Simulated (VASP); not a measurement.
# Zr3Si (Fm-3m) in VASP: single point with PBE

Aim: the single point of Zr3Si with PBE.

Everything below comes from runs of VASP 6.6.1. Logs are shortened: lines on timing, memory, paths and dates and some standing lists are left out, and cuts for length are marked.

**1. The cell of the first run**

Symmetry: Fm-3m, No. 225, cubic system. Conventional cell: a = 6.829 Å, b = 6.829 Å, c = 6.829 Å, α = 90.00°, β = 90.00°, γ = 90.00°. Zr (site symmetry m-3m) has 8 Zr at 2.96 Å and 6 Si at 3.41 Å within 3.9 Å. Within 3.9 Å of Zr (site symmetry -43m) lie 4 Si at 2.96 Å and 10 Zr at 2.96 to 3.41 Å. Within 3.9 Å of Si (site symmetry m-3m) lie 14 Zr at 2.96 to 3.41 Å.

**2. Single point, PBE, collinear spin**

The input, INCAR:

```
ALGO = Normal
EDIFF = 1E-6
ENCUT = 500
GGA = PE
GGA_COMPAT = F
ISIF = 2
ISMEAR = 0
ISPIN = 2
LASPH = T
LCHARG = T
LELF = T
LMAXMIX = 4
LORBIT = 11
LREAL = F
LVHAR = T
LWAVE = F
MAGMOM = 0.31 0.31 0 0 0 0 0 0
NBANDS = 54
NELM = 200
PREC = Accurate
SIGMA = 0.2
```

The input, KPOINTS:

```
k-points
0
Gamma
  6 6 6
```

The input, POSCAR:

```
Zr3Si
1.0
   -3.4142826170      0.0000000000     -3.4142826170
   -3.4142826170     -3.4142826170      0.0000000000
   -6.8285652341      3.4142826170      3.4142826170
Zr Si
6 2
Direct
    0.2500000000      0.2500000000      0.2500000000
    0.7500000000      0.7500000000      0.7500000000
    0.8750000000      0.8750000000      0.3750000000
    0.3750000000      0.3750000000      0.8750000000
    0.6250000000      0.6250000000      0.1250000000
    0.1250000000      0.1250000000      0.6250000000
    1.0000000000      1.0000000000      0.0000000000
    0.5000000000      0.5000000000      0.5000000000
```

Potentials or basis: VASP PAW PBE potentials, release 64 (Zr_sv, Si).

On the command line:

```console
$ cat potpaw_PBE.64/Zr_sv/POTCAR potpaw_PBE.64/Si/POTCAR > POTCAR
$ mpirun -np 1 vasp_std > vasp.out
```

OUTCAR:

```text
EDIFF = 1E-6
   ENCUT = 500
   GGA = PE
   ISIF = 2
   ISMEAR = 0
   ISPIN = 2
   LASPH = T
   LORBIT = 11
   LREAL = F
   NELM = 200
   PREC = Accurate

 ion  position               nearest neighbor table
   1  0.250  0.250  0.250-   3 2.96   5 2.96   3 2.96   3 2.96   5 2.96   5 2.96   4 2.96   6 2.96
                             7 3.41   8 3.41   7 3.41   8 3.41   7 3.41   8 3.41
   2  0.750  0.750  0.750-   4 2.96   6 2.96   4 2.96   4 2.96   6 2.96   6 2.96   5 2.96   3 2.96
                             8 3.41   7 3.41   8 3.41   7 3.41   7 3.41   8 3.41
   3  0.875  0.875  0.375-   1 2.96   8 2.96   8 2.96   8 2.96   1 2.96   1 2.96   7 2.96   2 2.96
                             5 3.41   6 3.41   5 3.41   6 3.41   5 3.41   6 3.41
   4  0.375  0.375  0.875-   2 2.96   7 2.96   7 2.96   7 2.96   2 2.96   2 2.96   1 2.96   8 2.96
                             6 3.41   5 3.41   6 3.41   5 3.41   5 3.41   6 3.41
   5  0.625  0.625  0.125-   1 2.96   7 2.96   1 2.96   1 2.96   7 2.96   7 2.96   2 2.96   8 2.96
                             3 3.41   4 3.41   3 3.41   4 3.41   3 3.41   4 3.41
   6  0.125  0.125  0.625-   2 2.96   8 2.96   2 2.96   2 2.96   8 2.96   8 2.96   7 2.96   1 2.96
                             4 3.41   3 3.41   4 3.41   3 3.41   3 3.41   4 3.41
   7  0.000  0.000  0.000-   4 2.96   5 2.96   5 2.96   5 2.96   4 2.96   4 2.96   3 2.96   6 2.96
                             1 3.41   2 3.41   1 3.41   2 3.41   1 3.41   2 3.41
   8  0.500  0.500  0.500-   3 2.96   6 2.96   6 2.96   6 2.96   3 2.96   3 2.96   5 2.96   4 2.96
                             2 3.41   1 3.41   2 3.41   1 3.41   1 3.41   2 3.41

  LATTYP: Found a trigonal (rhomboedric) cell.
 ALAT       =     8.3632502493
 COS(alpha) =     0.8333333333

  Lattice vectors:

 A1 = (  -3.4142826171,   3.4142826170,   6.8285652340)
 A2 = (  -3.4142826171,   6.8285652340,   3.4142826170)
 A3 = (  -6.8285652341,   3.4142826170,   3.4142826170)

Analysis of symmetry for initial positions (statically):
=====================================================================
 Subroutine PRICEL returns following result:

  LATTYP: Found a face centered cubic cell.
 ALAT       =     6.8285652341
[... 12 lines left out ...]
 Subroutine GETGRP returns: Found 12 space group operations
 (whereof 12 operations were pure point group operations)
 out of a pool of 12 trial point group operations.

The static configuration has the point symmetry D_3d.

Analysis of symmetry for dynamics (positions and initial velocities):
=====================================================================
 Subroutine PRICEL returns following result:

  LATTYP: Found a face centered cubic cell.
 ALAT       =     6.8285652341
[... 12 lines left out ...]
 Subroutine GETGRP returns: Found 12 space group operations
 (whereof 12 operations were pure point group operations)
 out of a pool of 12 trial point group operations.

The dynamic configuration has the point symmetry D_3d.

Analysis of structural, dynamic, and magnetic symmetry:
=====================================================================
 Subroutine PRICEL returns following result:

  LATTYP: Found a face centered cubic cell.
 ALAT       =     6.8285652341
[... 12 lines left out ...]
 Subroutine GETGRP returns: Found 12 space group operations
 (whereof 12 operations were pure point group operations)
 out of a pool of 12 trial point group operations.

The overall configuration has the point symmetry D_3d.

 Subroutine INISYM returns: Found 12 space group operations
 (whereof 12 operations are pure point group operations),
 and found     2 'primitive' translations

----------------------------------------------------------------------------------------

                                     Primitive cell

  volume of cell :      79.6028

  direct lattice vectors                    reciprocal lattice vectors
     3.414282617  0.000000000 -3.414282617     0.146443647 -0.146443647 -0.146443647
     0.000000000  3.414282617 -3.414282617    -0.146443647  0.146443647 -0.146443647
     3.414282617  3.414282617  0.000000000     0.146443647  0.146443647  0.146443647

  length of vectors
     4.828524783  4.828524783  4.828524783     0.253647838  0.253647838  0.253647838

  position of ions in fractional coordinates (direct lattice)
     0.500000000  0.500000000  0.500000000
     0.250000000  0.250000000  0.250000000
     0.750000000  0.750000000  0.750000000
     0.000000000  0.000000000  0.000000000

  ion indices of the primitive-cell ions
   primitive index   ion index
                 1           1
                 2           4
                 3           6
                 4           7

----------------------------------------------------------------------------------------

 KPOINTS: k-points

Automatic generation of k-mesh.
 Grid dimensions read from file:
 generate k-points for:    6    6    6

 Generating k-lattice:

  Cartesian coordinates                     Fractional coordinates (reciprocal lattice)
    -0.012203637  0.012203637 -0.036610912     0.166666667  0.000000000  0.000000000
    -0.012203637 -0.036610912  0.012203637     0.000000000  0.166666667 -0.000000000
    -0.012203637  0.012203637  0.012203637     0.000000000  0.000000000  0.166666667

  Length of vectors
     0.040474886  0.040474886  0.021137320

  Shift w.r.t. Gamma in fractional coordinates (k-lattice)
     0.000000000  0.000000000  0.000000000

 Subroutine IBZKPT returns following result:
 ===========================================

 Found     32 irreducible k-points:

 Following reciprocal coordinates:
            Coordinates               Weight
  0.000000  0.000000  0.000000      1.000000
  0.166667  0.000000  0.000000      6.000000
  0.333333  0.000000  0.000000      6.000000
  0.500000  0.000000  0.000000      3.000000
  0.166667  0.166667 -0.000000      6.000000
  0.333333  0.166667  0.000000     12.000000
[... 16 lines left out ...]
 -0.166667  0.500000  0.166667     12.000000
 -0.333333 -0.333333  0.166667      6.000000
 [... further k-points ...]
   k-points           NKPTS =     32   k-points in BZ     NKDIM =     32   number of bands    NBANDS=     54
   number of dos      NEDOS =    301   number of ions     NIONS =      8
   total plane-waves  NPLWV =  82944
   dimension x,y,z NGX =    36 NGY =   36 NGZ =   64
   dimension x,y,z NGXF=    72 NGYF=   72 NGZF=  128
   ions per type =               6   2
   NGX,Y,Z   is equivalent  to a cutoff of  12.39, 12.39, 12.72 a.u.
   NGXF,Y,Z  is equivalent  to a cutoff of  24.79, 24.79, 25.44 a.u.
 SYSTEM =  unknown system
   PREC   = accura    normal or accurate (medium, high low for compatibility)
   ISTART =      0    job   : 0-new  1-cont  2-samecut
   ICHARG =      2    charge: 1-file 2-atom 10-const
   ISPIN  =      2    spin polarized calculation?
   LNONCOLLINEAR =      F non collinear calculations
   LSORBIT =      F    spin-orbit coupling
   LASPH  =      T    aspherical Exc in radial PAW
   ENCUT  =  500.0 eV  36.75 Ry    6.06 a.u.   8.80  8.80 15.25*2*pi/ulx,y,z
   NELM   =    200;   NELMIN=  2; NELMDL= -5     # of ELM steps
   EDIFF  = 0.1E-05   stopping-criterion for ELM
   LREAL  =      F    real-space projection
   EDIFFG = 0.1E-04   stopping-criterion for IOM
   NSW    =      0    number of steps for IOM
   IBRION =     -1    ionic relax: 0-MD 1-quasi-New 2-CG
   NFREE  =      0    steps in history (QN), initial steepest desc. (CG)
   ISIF   =      2    stress and relaxation
   ISYM   =      2    0-nonsym 1-usesym 2-fastsym
   POTIM  = 0.5000    time-step for ionic-motion
   TEBEG  =    0.0;   TEEND  =   0.0 temperature during run
   PSTRESS=    0.0 pullay stress
   NELECT =      80.0000    total number of electrons
   NUPDOWN=      -1.0000    fix difference up-down
   EMIN   =  10.00;   EMAX   =-10.00  energy-range for DOS
   EFERMI =   0.00;   METHOD = LEGACY
   ISMEAR =     0;   SIGMA  =   0.20  broadening in eV -4-tet -1-fermi 0-gaus
   EFERMI_NEDOS =   21; number of points for ismear=-14 and -15
   IALGO  =     38    algorithm
   IMIX   =      4    mixing-type and parameters
     AMIX     =   0.40;   BMIX     =  1.00
     AMIX_MAG =   1.60;   BMIX_MAG =  1.00
  volume/ion in A,a.u.               =      19.90       134.30
  Fermi-wavevector in a.u.,A,eV,Ry     =   1.301524  2.459523 23.047773  1.693964
  Thomas-Fermi vector in A             =   2.432652
   LORBIT       =     11    0 simple, 1 ext, 2 COOP (PROOUT), +10 PAW based schemes
   GGA     = PE    functional components
   LHFCALC =     F    Hartree Fock is set to
   AEXX    =    0.0000 exact exchange contribution
   IVDW    =     0    specifies the selected vdW correction
   LEPSILON=     F    determine dielectric tensor
   LRPA    =     F    only Hartree local field effects (RPA)
 spin polarized calculation
 Gauss-broadening in eV      SIGMA  =   0.20
  energy-cutoff  :      500.00
  volume of cell :      159.21
 maximum number of plane-waves:      4121
   NGX = 17   NGY = 17   NGZ = 31

 number of electron      80.0000001 magnetization       0.0003189

 Free energy of the ion-electron system (eV)
  ---------------------------------------------------
  ext. energy  EPLUGINS =         0.00000000
  ---------------------------------------------------
  free energy    TOTEN  =       -63.45493649 eV

  energy without entropy =      -63.21771365  energy(sigma->0) =      -63.33632507

 E-fermi :   9.6432     XC(G=0): -11.3563

 val. band max:        9.6280112147   @ k =  -0.3333   0.0000   0.1667
 cond. band min:       9.6449308830   @ k =   0.1667   0.1667  -0.0000
 fundamental gap:      0.0169196683
 Fermi energy:         9.6431562244

 spin component 1

 k-point     1 :       0.0000    0.0000    0.0000
  band No.  band energies     occupation
      1     -38.8895      1.00000
      2     -38.8154      1.00000
      3     -38.7991      1.00000
      4     -38.7645      1.00000
      5     -38.3841      1.00000
      6     -38.3418      1.00000
[... 1309 lines left out ...]
     51      12.5104      0.00000
     52      13.3003      0.00000

 [... further k-points ...]

 spin component 2

 k-point     1 :       0.0000    0.0000    0.0000
  band No.  band energies     occupation
      1     -38.8895      1.00000
      2     -38.8154      1.00000
      3     -38.7991      1.00000
      4     -38.7645      1.00000
      5     -38.3841      1.00000
      6     -38.3418      1.00000
[... 1309 lines left out ...]
     51      12.5105      0.00000
     52      13.3003      0.00000

 [... further k-points ...]

 [bands above 52 left out]

------------------------ aborting loop because EDIFF is reached ----------------------------------------

  FORCE on cell =-STRESS in cart. coord.  units (eV):
  Direction    XX          YY          ZZ          XY          YZ          ZX
  --------------------------------------------------------------------------------------
  -------------------------------------------------------------------------------------
  Total        0.0710028      0.0710028      0.0710028     -0.0027538      0.0027538     -0.0027538
  in kB        0.7145423      0.7145423      0.7145423     -0.0277131      0.0277131     -0.0277131
  external PRESSURE =       0.7145423 kB  Pullay stress =       0.0000000 kB

 VOLUME and BASIS-vectors are now :
 -----------------------------------------------------------------------------
  energy-cutoff  :      500.00
  volume of cell :      159.21
      direct lattice vectors                 reciprocal lattice vectors
    -3.414282617  0.000000000 -3.414282617    -0.073221824  0.073221824 -0.219665471
    -3.414282617 -3.414282617  0.000000000    -0.073221824 -0.219665471  0.073221824
    -6.828565234  3.414282617  3.414282617    -0.073221824  0.073221824  0.073221824

 POSITION                                       TOTAL-FORCE (eV/Angst)
 -----------------------------------------------------------------------------------
     -3.41428      0.00000      0.00000         0.000000      0.000000      0.000000
    -10.24285      0.00000      0.00000         0.000000      0.000000     -0.000000
     -8.53571     -1.70714     -1.70714         0.005800     -0.005800     -0.005800
     -8.53571      1.70714      1.70714         0.005800     -0.005800     -0.005800
     -5.12142     -1.70714     -1.70714        -0.005800      0.005800      0.005800
     -5.12142      1.70714      1.70714        -0.005800      0.005800      0.005800
      0.00000      0.00000      0.00000         0.000000      0.000000     -0.000000
     -6.82857      0.00000      0.00000         0.000000      0.000000     -0.000000
 -----------------------------------------------------------------------------------
    total drift:                               -0.000000      0.000000     -0.000000

  FREE ENERGIE OF THE ION-ELECTRON SYSTEM (eV)
  ---------------------------------------------------
  free  energy   TOTEN  =       -63.4549364855 eV

  energy  without entropy=      -63.2177136530  energy(sigma->0) =      -63.33632507

 total charge

# of ion       s       p       d       tot
------------------------------------------
    1        2.247   5.914   1.953  10.114
    2        2.247   5.914   1.953  10.114
    3        2.185   5.974   1.736   9.894
    4        2.185   5.974   1.736   9.894
    5        2.185   5.974   1.736   9.894
    6        2.185   5.974   1.736   9.894
    7        0.726   0.832   0.000   1.558
    8        0.726   0.832   0.000   1.558
--------------------------------------------------
tot         14.687  37.387  10.848  62.922

 magnetization (x)

# of ion       s       p       d       tot
------------------------------------------
    1        0.000   0.000   0.000   0.000
    2        0.000   0.000   0.000   0.000
    3        0.000   0.000  -0.000   0.000
    4        0.000   0.000  -0.000   0.000
    5        0.000   0.000  -0.000   0.000
    6        0.000   0.000  -0.000   0.000
    7        0.000  -0.000   0.000  -0.000
    8        0.000  -0.000   0.000  -0.000
--------------------------------------------------
tot          0.000   0.000   0.000   0.000
```

It took 7 min on 1 thread of Intel Xeon 6975P-C (Granite Rapids), shared host; peak memory 0.55 GiB.

What came out:

```
Free energy                                           : -63.4549 eV
Pressure                                              : 0.1 GPa
Band gap on the k mesh                                : zero (filled and empty bands overlap)
Net moment                                            : 0.00 μB per cell
Valence electrons inside the program's atomic spheres : Zr 10.11, 9.89 (each value once); Si 1.56
```
